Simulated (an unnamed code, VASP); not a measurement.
## OF2 in VASP and in the unnamed code

```
CELL_PARAMETERS angstrom
0.00000 2.43374 2.43374
2.43374 0.00000 2.43374
2.43374 2.43374 0.00000
ATOMIC_POSITIONS crystal
O 0.00000 0.00000 0.00000
F 0.75000 0.75000 0.75000
F 0.25000 0.25000 0.25000
```

Alike in both runs: task single point; functional r2SCAN; dispersion rVV10; k mesh 10 × 10 × 10; occupations fermi-dirac, width 0.03 eV; no spin polarisation.

|  | VASP | unnamed code |
| --- | --- | --- |
| version | VASP 6.6.1 | unnamed code |
| potentials or method | VASP PAW PBE potentials, release 64 (O_h, F_h) | plane waves, PAW |
| plane-wave cutoff (eV) | 1490 | 500 |
| valence electrons in the cell | 20 | 20 |

|  | VASP | unnamed code | unnamed code less VASP |
| --- | --- | --- | --- |
| pressure (GPa) | -0.6 | 0.0 | +0.63 |

VASP's potentials were made for PBE, not for r2SCAN.

How long it took:

- unnamed code: 3.4 s of wall time on 2 threads of an AMD EPYC 7R43 (Zen 3), started by `dft run input.yaml --threads 2 --pin off --max-ram 2211MiB --backend cpu --events-out ev --progress --plain --runs-dir out`.

Each time is that of a single run on a host shared with other jobs, which can slow it. A time includes anything else that the run computed. The unnamed code was a development build. These times show the scale of the cost.
